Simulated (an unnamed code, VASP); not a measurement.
Two plane-wave programs on ZrB

```
Zr B
1.0
     0.00000    2.45594    2.45594
     2.45594    0.00000    2.45594
     2.45594    2.45594    0.00000
Zr B
1 1
Direct
  0.00000 0.00000 0.00000
  0.50000 0.50000 0.50000
```

Alike in both runs: functional r2SCAN; k mesh 20 × 20 × 20; occupations gaussian, width 0.1 eV; no spin polarisation.

The unnamed code relaxed the structure, and its values are those at the end. VASP's run is a single point on that final structure, the one shown.

|  | VASP | unnamed code |
| --- | --- | --- |
| version | VASP 6.6.1 | unnamed code |
| potentials or method | VASP PAW PBE potentials, release 64 (Zr_sv, B) | scalar-relativistic, plane waves, PAW |
| plane-wave cutoff (eV) | 520 | 500 |
| valence electrons in the cell | 15 | 15 |

```tsv
	VASP	unnamed code	unnamed code less VASP
gap on the k mesh at the Fermi level (eV)	none	none	-
pressure (GPa)	0.1	0.0	-0.05
```

VASP's potentials were made for PBE, not for r2SCAN. A gap of «none» marks a metal or a gap that the smearing closes.

Run times:

|  | unnamed code | VASP |
| --- | --- | --- |
| wall time | 94 s | not given |
| run on | 1 thread | 1 core |
| processor | not recorded | Intel Xeon 6975P-C (Granite Rapids) |
| launch command | `dft run input.yaml --threads 1 --pin off --max-ram 2560MiB --backend cpu --events-out ev --progress --plain --runs-dir out` | `mpirun -np 1 vasp_std > vasp.out` |

Each time is that of a single run on a host shared with other jobs, which can slow it. The unnamed code's time covers its whole relaxation, of 4 steps. The unnamed code was a development build. These times show the scale of the cost.
